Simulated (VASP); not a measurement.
Input of a VASP 6.6.1 run:

INCAR

```
SYSTEM = Fe
PREC     = Accurate       ! precision mode
ENCUT    = 520            ! plane-wave cutoff, eV
EDIFF    = 1E-6           ! SCF threshold, eV
ISMEAR   = -1             ! smearing method
SIGMA    = 0.1            ! smearing width, eV
LREAL    = .FALSE.        ! projectors in reciprocal space
LASPH    = .TRUE.         ! aspherical terms in the spheres
NELM     = 60             ! most SCF steps
ALGO     = Normal         ! electronic algorithm
ISIF     = 2              ! what is computed and relaxed
LWAVE    = .FALSE.        ! write WAVECAR
LCHARG   = .FALSE.        ! write CHGCAR
GGA      = B5             ! functional
ALDAX    = 1.0          
AGGAX    = 1.0          
AGGAC    = 1.0          
ALDAC    = 0.0          
NBANDS   = 10             ! bands
```

The input KPOINTS:

```
regular mesh
0
G
  15 15 15
  0 0 0
```

The input POSCAR:

```
Fe
1.0
    2.2387572704      0.0000000000      0.0000000000
    0.0000000000      2.2387572704      0.0000000000
    0.0000000000      0.0000000000      2.2387572704
Fe
1
Direct
    0.0000000000      0.0000000000      0.0000000000
```

Potentials or basis: VASP PAW PBE potentials, release 64 (Fe).

Run with:

```console
$ cat potpaw_PBE.64/Fe/POTCAR > POTCAR
$ mpirun -np 1 vasp_std > vasp.out
```

Question: Predict the pressure.

Answer: 17.7 GPa.

Question: Predict the band gap on the k mesh.

Answer: Zero (band 4 reaches 8.84 eV, above the bottom of band 5 at 5.98 eV).

Caveat: the PAW data sets were made with another functional, which shifts forces and pressure a little; the run has no spin polarisation. Spin polarisation is off, so any magnetic state and its effect on volume and gap are missing.

The BLYP single point behind this took 6.6 s on one MPI rank of Intel Xeon 6975P-C (Granite Rapids). The host was shared, so the time is rough.
